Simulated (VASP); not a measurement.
A run of VASP 6.6.1:

The input INCAR:

```
PREC = Accurate ; ENCUT = 400
EDIFF = 1E-6 ; ISMEAR = 0
SIGMA = 0.04 ; LREAL = F
LASPH = T ; NELM = 120
ALGO = Normal ; ISIF = 2
LWAVE = F ; LCHARG = F
LDIPOL = T ; IDIPOL = 3
DIPOL = 0.5 0.5 0.377 ; GGA = PS
IVDW = 13 ; NBANDS = 20
GGA_COMPAT = F ; NELMDL = -8
```

The input KPOINTS:

```
Automatic mesh
0
Gamma
  12 12 1
```

Contents of POSCAR:

```
WS2
1.0
    3.1580831480      0.0000000000      0.0000000000
   -1.5790415740      2.7349802334      0.0000000000
    0.0000000000      0.0000000000     24.5400000000
S W
2 1
Direct
    0.6666666667      0.3333333333      0.3130241009
    0.6666666667      0.3333333333      0.4401774578
    0.3333333333      0.6666666667      0.3765904453
```

Potentials or basis: VASP PAW PBE potentials, release 64 (S, W_sv).

Launch:

```bash
$ cat potpaw_PBE.64/S/POTCAR potpaw_PBE.64/W_sv/POTCAR > POTCAR
$ mpirun -np 1 vasp_std > vasp.out
```

Hardware: 1 thread of AMD EPYC 7R43 64-Core Processor (Zen 3) (shared host).

Question: How long does it take, and how much memory?

Answer: Run time: 2.8 min on 1 thread of AMD EPYC 7R43 64-Core Processor (Zen 3) (shared host), peak memory 0.26 GiB. Counts: scf iterations 25, k points 19.
